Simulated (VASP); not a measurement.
A run of VASP 6.6.1 is set up as follows.

The input INCAR:

```
PREC = Accurate
ENCUT = 520
EDIFF = 1E-7
ISMEAR = 0
SIGMA = 0.1
LREAL = False
LASPH = True
NELM = 100
ALGO = Normal
ISIF = 2
LWAVE = False
LCHARG = True
GGA = PE
LELF = True
LVHAR = True
NBANDS = 36
```

KPOINTS

```
regular mesh
0
Gamma
  12 12 6
```

Contents of POSCAR:

```
Nd2Hf2F
1.0
    5.1941341407      0.0000000000      0.0000000000
   -2.5970670703      4.4982521165      0.0000000000
    0.0000000000      0.0000000000      6.0973587162
Nd Hf F
2 2 1
Direct
    0.3333333333      0.6666666667      0.5000000000
    0.6666666667      0.3333333333      0.5000000000
    0.3333333333      0.6666666667      0.0000000000
    0.6666666667      0.3333333333      0.0000000000
    0.0000000000      0.0000000000      0.0000000000
```

Potentials or basis: VASP PAW PBE potentials, release 64 (Nd, Hf_pv, F).

The run is started by

```sh
$ cat potpaw_PBE.64/Nd/POTCAR potpaw_PBE.64/Hf_pv/POTCAR potpaw_PBE.64/F/POTCAR > POTCAR
$ mpirun -np 1 vasp_std > vasp.out
```

Task: Estimate the band gap on the k mesh.

Result: Zero (an odd number of electrons rules out a gap without spin polarisation).

Task: What does it give for the pressure?

Result: -6.9 GPa.

Stress tensor (GPa, compression positive):
```
-7.13  0.00  0.00
 0.00 -7.13  0.00
 0.00  0.00 -6.35
```

Caveat: the cell stands under tension; spin-orbit coupling is left out, which moves the levels of the heavy elements; an odd number of electrons without spin polarisation forces a metal; a magnetic or distorted state may lie lower; the run has no spin polarisation; semilocal functionals describe open f shells poorly, which spoils levels, moments and volumes. With open d or f shells a metallic result of PBE can be an artefact of self-interaction; +U or a hybrid may open a gap.

The PBE single point behind this (5 atoms in its input) took 27 min on one MPI rank of AMD EPYC 7R43 (Zen 3). The host was shared, so the time is rough.
